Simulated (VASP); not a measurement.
# ZnAu in VASP: further runs

ZnAu is run at these levels: PBE; tasks: single point.

Program: VASP 6.6.1. These are calculated values, not measurements. Logs are shortened: lines on timing, memory, paths and dates and some standing lists are left out, and cuts for length are marked.

### Step 1. The cell of the first run

The cell holds a disordered packing, 4 atoms: a = 3.686 Å, b = 4.320 Å, c = 4.414 Å, α = 76.26°, β = 92.58°, γ = 83.18°.

### Step 2. Single point, PBE

The input, INCAR:

```
SYSTEM = ZnAu
  PREC = Accurate
  ENCUT = 400
  EDIFF = 1E-6
  ISMEAR = 1
  SIGMA = 0.15
  LREAL = .False.
  LASPH = .True.
  NELM = 120
  ALGO = Normal
  ISIF = 2
  LWAVE = .False.
  LCHARG = .False.
  GGA = PE
  NBANDS = 31
  GGA_COMPAT = .False.
```

The input, KPOINTS:

```
Automatic mesh
0
Gamma
  4 4 4
  0 0 0
```

The input, POSCAR:

```
ZnAu
1.0
    3.6827500000     -0.1292510000      0.0934160000
    0.6530870000      4.2534390000      0.3828300000
   -0.2840260000      0.7170240000      4.3460320000
Au Zn
2 2
Direct
    0.9565565575      0.8543618182      0.6324711778
    0.9011548881      0.3756436449      0.1500184671
    0.4963261553      0.4307049829      0.6057402263
    0.4807909577      0.9260817437      0.0750665338
```

Potentials or basis: VASP PAW PBE potentials, release 64 (Au, Zn).

The run is started by

```sh
> cat potpaw_PBE.64/Au/POTCAR potpaw_PBE.64/Zn/POTCAR > POTCAR
> mpirun -np 1 vasp_std > vasp.out
```

OUTCAR:

```text
SYSTEM = ZnAu
   PREC = Accurate
   ENCUT = 400
   EDIFF = 1E-6
   ISMEAR = 1
   LREAL = .False.
   LASPH = .True.
   NELM = 120
   ISIF = 2
   GGA = PE

 ion  position               nearest neighbor table
   1  0.957  0.854  0.632-   3 2.57   3 2.66   2 2.69   2 2.73   4 2.73   4 2.78   3 2.82   4 2.89
                             4 3.18   2 3.32   2 3.56
   2  0.901  0.376  0.150-   3 2.60   4 2.62   1 2.69   4 2.69   3 2.72   1 2.73   4 2.80   3 2.98
                             3 3.31   1 3.32   1 3.56
   3  0.496  0.431  0.606-   1 2.57   2 2.60   4 2.63   1 2.66   2 2.72   4 2.77   1 2.82   2 2.98
                             2 3.31
   4  0.481  0.926  0.075-   2 2.62   3 2.63   2 2.69   1 2.73   3 2.77   1 2.78   2 2.80   1 2.89
                             1 3.18

  LATTYP: Found a triclinic cell.
 ALAT       =     3.6862012876
 B/A-ratio  =     1.8780698040
 C/A-ratio  =     1.4475020487
 COS(alpha) =     0.0049826202
 COS(beta)  =     0.5946950661
 COS(gamma) =     0.6352792358

  Lattice vectors:

 A1 = (  -3.6827500000,   0.1292510000,  -0.0934160000)
 A2 = (  -4.6198630000,  -3.4071640000,   3.8697860000)
 A3 = (  -3.0296630000,   4.3826900000,   0.2894140000)

Analysis of symmetry for initial positions (statically):
=====================================================================
 Subroutine PRICEL returns:
 Original cell was already a primitive cell.

 Routine SETGRP: Setting up the symmetry group for a
 triclinic supercell.

 Subroutine GETGRP returns: Found  1 space group operations
 (whereof  1 operations were pure point group operations)
 out of a pool of  2 trial point group operations.

The static configuration has the point symmetry C_1 .

Analysis of symmetry for dynamics (positions and initial velocities):
=====================================================================
 Subroutine PRICEL returns:
 Original cell was already a primitive cell.

 Routine SETGRP: Setting up the symmetry group for a
 triclinic supercell.

 Subroutine GETGRP returns: Found  1 space group operations
 (whereof  1 operations were pure point group operations)
 out of a pool of  2 trial point group operations.

The dynamic configuration has the point symmetry C_1 .

 Subroutine INISYM returns: Found  1 space group operations
 (whereof  1 operations are pure point group operations),
 and found     1 'primitive' translations

[... 96 lines left out ...]
   ENCUT  =  400.0 eV  29.40 Ry    5.42 a.u.   6.01  7.05  7.20*2*pi/ulx,y,z
   NELM   =    120;   NELMIN=  2; NELMDL= -5     # of ELM steps
   EDIFF  = 0.1E-05   stopping-criterion for ELM
   LREAL  =      F    real-space projection
   EDIFFG = 0.1E-04   stopping-criterion for IOM
   NSW    =      0    number of steps for IOM
   IBRION =     -1    ionic relax: 0-MD 1-quasi-New 2-CG
   NFREE  =      0    steps in history (QN), initial steepest desc. (CG)
   ISIF   =      2    stress and relaxation
   ISYM   =      2    0-nonsym 1-usesym 2-fastsym
   POTIM  = 0.5000    time-step for ionic-motion
   TEBEG  =    0.0;   TEEND  =   0.0 temperature during run
   PSTRESS=    0.0 pullay stress
   NELECT =      46.0000    total number of electrons
   NUPDOWN=      -1.0000    fix difference up-down
   EMIN   =  10.00;   EMAX   =-10.00  energy-range for DOS
   EFERMI =   0.00;   METHOD = LEGACY
   ISMEAR =     1;   SIGMA  =   0.15  broadening in eV -4-tet -1-fermi 0-gaus
   EFERMI_NEDOS =   21; number of points for ismear=-14 and -15
   IALGO  =     38    algorithm
   IMIX   =      4    mixing-type and parameters
     AMIX     =   0.40;   BMIX     =  1.00
     AMIX_MAG =   1.60;   BMIX_MAG =  1.00
  volume/ion in A,a.u.               =      16.90       114.05
  Fermi-wavevector in a.u.,A,eV,Ry     =   1.439912  2.721038 28.209577  2.073345
  Thomas-Fermi vector in A             =   2.558714
   LORBIT       =      0    0 simple, 1 ext, 2 COOP (PROOUT), +10 PAW based schemes
   GGA     = PE    functional components
   LHFCALC =     F    Hartree Fock is set to
   AEXX    =    0.0000 exact exchange contribution
   IVDW    =     0    specifies the selected vdW correction
   LEPSILON=     F    determine dielectric tensor
   LRPA    =     F    only Hartree local field effects (RPA)
 non-spin polarized calculation
 Methfessel and Paxton  Order N= 1 SIGMA  =   0.15
  energy-cutoff  :      400.00
  volume of cell :       67.60
 maximum number of plane-waves:      1242
   NGX = 13   NGY = 15   NGZ = 15

 number of electron      45.9999954 magnetization

 Free energy of the ion-electron system (eV)
  ---------------------------------------------------
  ext. energy  EPLUGINS =         0.00000000
  ---------------------------------------------------
  free energy    TOTEN  =        -9.00112001 eV

  energy without entropy =       -8.99684167  energy(sigma->0) =       -8.99969390

 E-fermi :   6.1339     XC(G=0): -11.8556

 val. band max:        6.1203683473   @ k =   0.5000   0.2500   0.2500
 cond. band min:       6.1546411052   @ k =   0.2500   0.2500   0.0000
 fundamental gap:      0.0342727580
 Fermi energy:         6.1338548326

 k-point     1 :       0.0000    0.0000    0.0000
  band No.  band energies     occupation
      1      -3.8203      2.00000
      2      -1.8582      2.00000
      3      -1.8347      2.00000
      4      -1.7056      2.00000
      5      -1.6526      2.00000
      6      -1.6349      2.00000
[... 805 lines left out ...]
     30      15.6014      0.00000
     31      16.7666      0.00000

 [... further k-points ...]

------------------------ aborting loop because EDIFF is reached ----------------------------------------

  FORCE on cell =-STRESS in cart. coord.  units (eV):
  Direction    XX          YY          ZZ          XY          YZ          ZX
  --------------------------------------------------------------------------------------
  -------------------------------------------------------------------------------------
  Total        0.6191371      2.3561034      1.9850178     -0.2766932     -1.9869545     -0.5377829
  in kB       14.6731245     55.8380307     47.0435574     -6.5574379    -47.0894547    -12.7450843
  external PRESSURE =      39.1849042 kB  Pullay stress =       0.0000000 kB

 VOLUME and BASIS-vectors are now :
 -----------------------------------------------------------------------------
  energy-cutoff  :      400.00
  volume of cell :       67.60
      direct lattice vectors                 reciprocal lattice vectors
     3.682750000 -0.129251000  0.093416000     0.269377276 -0.043592896  0.024796712
     0.653087000  4.253439000  0.382830000     0.009299849  0.237142652 -0.038516876
    -0.284026000  0.717024000  4.346032000    -0.006609341 -0.019952234  0.232954798

 POSITION                                       TOTAL-FORCE (eV/Angst)
 -----------------------------------------------------------------------------------
      3.90109      3.96384      3.16517         0.143610      0.362619     -0.037166
      3.52145      1.58887      0.87998         0.562684     -0.110676     -0.198080
      1.93709      2.20216      2.84382        -0.288592     -0.349937      0.006980
      2.35412      3.93071      0.72569        -0.417702      0.097994      0.228265
 -----------------------------------------------------------------------------------
    total drift:                               -0.000401      0.000406     -0.001533

  FREE ENERGIE OF THE ION-ELECTRON SYSTEM (eV)
  ---------------------------------------------------
  free  energy   TOTEN  =        -9.0011200069 eV

  energy  without entropy=       -8.9968416714  energy(sigma->0) =       -8.99969390
```

OSZICAR:

```text
N       E                     dE             d eps       ncg     rms          rms(c)
DAV:   1     0.320111692937E+03    0.32011E+03   -0.18965E+04  2240   0.167E+03
DAV:   2     0.118605304418E+02   -0.30825E+03   -0.28591E+03  2309   0.375E+02
DAV:   3    -0.962309376990E+01   -0.21484E+02   -0.21169E+02  2491   0.107E+02
DAV:   4    -0.993292228929E+01   -0.30983E+00   -0.30969E+00  2540   0.131E+01
DAV:   5    -0.993712575771E+01   -0.42035E-02   -0.42034E-02  2526   0.141E+00    0.110E+01
DAV:   6    -0.906896498982E+01    0.86816E+00   -0.26411E+00  2533   0.141E+01    0.753E+00
DAV:   7    -0.901893784500E+01    0.50027E-01   -0.84255E-02  2987   0.626E+00    0.410E+00
DAV:   8    -0.900125199900E+01    0.17686E-01   -0.42915E-02  2561   0.218E+00    0.406E-01
DAV:   9    -0.900119769358E+01    0.54305E-04   -0.30013E-03  2506   0.125E+00    0.152E-01
DAV:  10    -0.900111192929E+01    0.85764E-04   -0.57942E-04  2912   0.732E-01    0.521E-02
DAV:  11    -0.900111904206E+01   -0.71128E-05   -0.17098E-04  3029   0.287E-01    0.145E-02
DAV:  12    -0.900111963433E+01   -0.59227E-06   -0.28310E-05  2741   0.178E-01    0.115E-02
DAV:  13    -0.900111983477E+01   -0.20044E-06   -0.18723E-05  2243   0.111E-01    0.302E-03
DAV:  14    -0.900112000689E+01   -0.17212E-06   -0.16646E-06  1626   0.147E-02
   1 F= -.90011200E+01 E0= -.89996939E+01  d E =-.427834E-02
```

stdout:

```text
POSCAR found type information on POSCAR AuZn
 POSCAR found :  2 types and       4 ions
 scaLAPACK will be used
 LDA part: xc-table for (Slater+PW92), standard interpolation
 POSCAR, INCAR and KPOINTS ok, starting setup
 FFT: planning ... GRIDC
 FFT: planning ... GRID_SOFT
 FFT: planning ... GRID
 WAVECAR not read
 entering main loop
```

Run time: 38 s. Hardware: 1 thread of Intel Xeon (Emerald Rapids), shared host; peak memory 0.18 GiB.

What came out:

```yaml
Free_energy: -9.0011 eV
Pressure: 3.9 GPa
Largest_force: 0.607 eV/Å
Band_gap_on_the_k_mesh: zero (bands 23 and 24 overlap by 2.77 eV)
```

Forces in eV/Å, atoms in the order of the input:
```
Au   0.144  0.363 -0.037
Au   0.563 -0.111 -0.198
Zn  -0.289 -0.350  0.007
Zn  -0.418  0.098  0.228
```

Stress tensor (GPa, compression positive):
```
 1.47 -0.66 -1.27
-0.66  5.58 -4.71
-1.27 -4.71  4.70
```

Caveat: the k points lie up to 0.43 Å⁻¹ apart, too coarse for converged energies and pressures of a metal; spin-orbit coupling is left out, which moves the levels of the heavy elements.

### Step 3. Single point, PBE

The input, INCAR:

```
PREC = Accurate
ENCUT = 400
EDIFF = 1E-6
ISMEAR = 1
SIGMA = 0.15
LREAL = False
LASPH = True
NELM = 120
ALGO = Normal
ISIF = 2
LWAVE = False
LCHARG = False
GGA = PE
NBANDS = 31
GGA_COMPAT = False
```

The input, KPOINTS:

```
regular mesh
0
Gamma
  4 4 4
```

The input, POSCAR:

```
ZnAu
1.0
    3.6827500000     -0.1292510000      0.0934160000
    0.6530870000      4.2534390000      0.3828300000
   -0.2840260000      0.7170240000      4.3460320000
Au Zn
2 2
Direct
    0.9588088120      0.8557944969      0.6310211496
    0.9055114187      0.3756528494      0.1498565968
    0.4868613163      0.4293810454      0.5984335637
    0.4703453257      0.9230625205      0.0872292694
```

Potentials or basis: VASP PAW PBE potentials, release 64 (Au, Zn).

The run is started by

```sh
> cat potpaw_PBE.64/Au/POTCAR potpaw_PBE.64/Zn/POTCAR > POTCAR
> mpirun -np 1 vasp_std > vasp.out
```

It took 53 s on 1 thread of Intel Xeon (Emerald Rapids), shared host; peak memory 0.18 GiB.

Results (log left out):

- Free energy: -9.0398 eV
- Pressure: 3.1 GPa
- Largest force: 0.585 eV/Å
- Band gap on the k mesh: zero (bands 23 and 24 overlap by 2.82 eV)

Forces on the atoms (eV/Å):
```
Au  -0.032  0.337  0.143
Au   0.441 -0.002 -0.384
Zn  -0.159 -0.447  0.207
Zn  -0.251  0.112  0.033
```

Stress tensor (GPa, compression positive):
```
 0.91 -1.35 -1.16
-1.35  4.87 -4.72
-1.16 -4.72  3.63
```

Levels at points of the mesh, in eV from the Fermi level:
```csv
k point,band 20,band 21,band 22,band 23,band 24,band 25,band 26,band 27
"(0.00, 0.00, 0.00)",-3.21,-2.86,-0.98,-0.07,1.90,2.81,3.34,3.43
"(0.50, 0.00, 0.00)",-3.46,-3.21,-2.73,1.20,2.61,3.53,4.20,4.51
"(0.00, 0.50, 0.00)",-4.14,-4.03,-3.98,0.67,1.07,4.43,4.85,5.89
"(0.50, 0.50, 0.00)",-3.99,-2.93,-2.89,-1.36,-1.25,3.60,4.23,4.72
"(0.00, 0.00, 0.50)",-4.20,-4.13,-3.97,1.11,1.34,4.64,5.12,5.98
"(0.50, 0.00, 0.50)",-4.04,-2.88,-2.82,-1.71,-1.62,3.52,3.81,5.40
"(0.00, 0.50, 0.50)",-3.50,-3.33,-3.15,-3.06,0.09,5.98,6.11,7.59
"(0.50, 0.50, 0.50)",-3.33,-2.66,-2.27,-1.74,-1.13,0.07,0.73,1.42
```

Caveat: the k points lie up to 0.43 Å⁻¹ apart, too coarse for converged energies and pressures of a metal; spin-orbit coupling is left out, which moves the levels of the heavy elements.

The gap in the log of VASP goes by the Fermi energy; the results here count the filled bands.